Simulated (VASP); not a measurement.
A run of VASP 6.6.1:

Contents of INCAR:

```
ALGO = Normal ; EDIFF = 1E-7
EDIFFG = -0.002 ; ENCUT = 500
GGA = PE ; GGA_COMPAT = False
IBRION = 2 ; ISIF = 3
ISMEAR = 0 ; IVDW = 13
LASPH = True ; LCHARG = False
LREAL = False ; LWAVE = False
NELM = 120 ; NELMIN = 4
NSW = 100 ; PREC = Accurate
SIGMA = 0.1
```

KPOINTS

```
k-points
0
Gamma
  18 18 18
```

The input POSCAR:

```
Au
1.0
    0.0000000000      2.0400000000      2.0400000000
    2.0400000000      0.0000000000      2.0400000000
    2.0400000000      2.0400000000      0.0000000000
Au
1
Direct
    0.0000000000      0.0000000000      0.0000000000
```

Potentials or basis: VASP PAW PBE potentials, release 64 (Au).

The run is started by

```bash
$ cat potpaw_PBE.64/Au/POTCAR > POTCAR
$ mpirun -np 1 vasp_std > vasp.out
```

Hardware: 1 thread of Intel Xeon 8481C, with other jobs on the host.

Task: Estimate the wall time of this run.

Result: It took 71 s on 1 thread of Intel Xeon 8481C, on a shared host, peak memory 0.17 GiB. Counts: scf iterations 26, k points 195, ion steps 3.
